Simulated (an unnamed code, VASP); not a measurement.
# MgSe in VASP and in the unnamed code

INCAR

```
SYSTEM = MgSe
PREC     = Accurate       ! precision mode
ENCUT    = 600            ! plane-wave cutoff, eV
EDIFF    = 1E-6           ! SCF threshold, eV
ISMEAR   = -1             ! smearing method
SIGMA    = 0.02           ! smearing width, eV
LREAL    = .FALSE.        ! projectors in reciprocal space
LASPH    = .TRUE.         ! aspherical terms in the spheres
NELM     = 120            ! most SCF steps
ALGO     = Normal         ! electronic algorithm
ISIF     = 2              ! what is computed and relaxed
LWAVE    = .FALSE.        ! write WAVECAR
LCHARG   = .TRUE.         ! write CHGCAR
GGA      = PE             ! functional
LELF     = .TRUE.         ! ELF
LVHAR    = .TRUE.       
NBANDS   = 16             ! bands
GGA_COMPAT= .FALSE.
```

Contents of KPOINTS:

```
regular mesh
0
G
  12 12 4
  0 0 0
```

File POSCAR:

```
MgSe
1.0
    4.2228067003      0.0000000000      0.0000000000
   -2.1114033501      3.6570578777      0.0000000000
    0.0000000000      0.0000000000      6.4511174862
Mg Se
2 2
Direct
    0.3333333333      0.6666666667     -0.0089251580
    0.6666666667      0.3333333333      0.4910748420
    0.3333333333      0.6666666667      0.3839251580
    0.6666666667      0.3333333333      0.8839251580
```

Input for the unnamed code:

```yaml
crystal:
  lattice:
    - [4.2228067003, 0.0, 0.0]
    - [-2.1114033501, 3.6570578777, 0.0]
    - [0.0, 0.0, 6.4511174862]
  atoms:
    - { symbol: Mg, position: [0.3333333333, 0.6666666667, -0.008925158] }
    - { symbol: Mg, position: [0.6666666667, 0.3333333333, 0.491074842] }
    - { symbol: Se, position: [0.3333333333, 0.6666666667, 0.383925158] }
    - { symbol: Se, position: [0.6666666667, 0.3333333333, 0.883925158] }
kpoints:
  mp_grid: { grid: [12, 12, 4] }
  band_path:
    path:
      - [0.0, 0.0, 0.0]
      - [0.5, 0.0, 0.0]
      - [0.3333333333, 0.3333333333, 0.0]
      - [0.0, 0.0, 0.5]
      - [0.5, 0.0, 0.5]
      - [0.3333333333, 0.3333333333, 0.5]
    npoints: 1
hamiltonian:
  xc: pbe
scf:
  occupations: { method: fermi_dirac, width: 0.02 }
  n_extra_bands: 5
output:
  forces: true
  stress: true
  eigenvalues: true
```

Change from the starting cell: uniaxial_z strain -5.3%.

Alike in both runs: task single point; functional PBE; k mesh 12 × 12 × 4; occupations fermi-dirac, width 0.02 eV; no spin polarisation.

|  | VASP | unnamed code |
| --- | --- | --- |
| version | VASP 6.6.1 | unnamed code |
| potentials or method | VASP PAW PBE potentials, release 64 (Mg, Se) | plane waves, PAW |
| plane-wave cutoff (eV) | 600 | 420 |
| valence electrons in the cell | 16 | 52 |

The unnamed code gave:

```
gap on the k mesh at the Fermi level (eV)                     : 2.66
pressure (GPa)                                                : 3.9
traceless stress, the component that is largest in VASP (GPa) : 0.93
rms of the force components (eV/Å)                            : 0.010
```

Q: What did VASP give for the same quantities?

A: gap on the k mesh at the Fermi level (eV): 2.65; pressure (GPa): 3.9; traceless stress, the component that is largest in VASP (GPa): 0.95; rms of the force components (eV/Å): 0.009.

Atom by atom the forces differ by 0.001 eV/Å (rms over components). VASP's potentials hold 16 valence electrons a cell and the unnamed code's 52, so a difference there can come from the potentials and not from the codes.

How long it took:

|  | VASP | unnamed code |
| --- | --- | --- |
| wall time | not given | 2.2 s |
| run on | 1 core | 4 threads |
| processor | Intel Xeon 6975P-C (Granite Rapids) | not recorded |
| launch command | `mpirun -np 1 vasp_std > vasp.out` | `dft run input.yaml --threads 4 --pin off --max-ram 3686MiB --backend cpu --events-out ev --progress --plain --runs-dir out` |

Each time is that of a single run on a host shared with other jobs, which can slow it. A run may also have computed things that aren't shown. The unnamed code was a development build.
